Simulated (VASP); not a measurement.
Wanted: the native input for a VASP 6.6.1 run.

```yaml
Task: single point
Functional: PBE
Potentials_or_basis: VASP PAW PBE potentials, release 64 (Be)
Cutoff: 600 eV
k_mesh: 18 × 18 × 10
Occupations: gaussian, width 0.1 eV
Spin: no spin polarisation
Dipole_correction: no
Further_INCAR_settings: ALGO = Normal; EDIFF = 1e-06; NBANDS = 9
```

The structure of Be lies in POSCAR:

```
Be
1.0
    2.5858043034      0.0000000000      0.0000000000
   -1.2929021517      2.2393722160      0.0000000000
    0.0000000000      0.0000000000      4.1981158652
Be
2
Direct
    0.3333333333      0.6666666667      0.2500000000
    0.6666666667      0.3333333333      0.7500000000
```

This cell differs from its parent crystal: Mg replaced by Be, lengths x 0.809, strained.

These files were run (other wordings do the same):

INCAR

```
PREC = Accurate
ENCUT = 600
EDIFF = 1E-6
ISMEAR = 0
SIGMA = 0.1
LREAL = False
LASPH = True
NELM = 120
ALGO = Normal
ISIF = 2
LWAVE = False
LCHARG = False
GGA = PE
NBANDS = 9
GGA_COMPAT = False
```

KPOINTS

```
Automatic mesh
0
Gamma
  18 18 10
```

Potentials or basis: VASP PAW PBE potentials, release 64 (Be).

Run with:

```bash
$ cat potpaw_PBE.64/Be/POTCAR > POTCAR
$ mpirun -np 1 vasp_std > vasp.out
```

Results of the run:

The pressure is -25.4 GPa and the band gap on the k mesh is zero (bands 2 and 3 overlap by 1.67 eV).

Caveat: the cell differs from its parent crystal (Mg replaced by Be, lengths x 0.809, strained); the cell stands under tension.

It took 35 s on 1 thread of Intel(R) Xeon(R) Platinum 8259CL CPU @ 2.50GHz (Skylake/Cascade Lake) (shared host), peak memory 0.18 GiB.
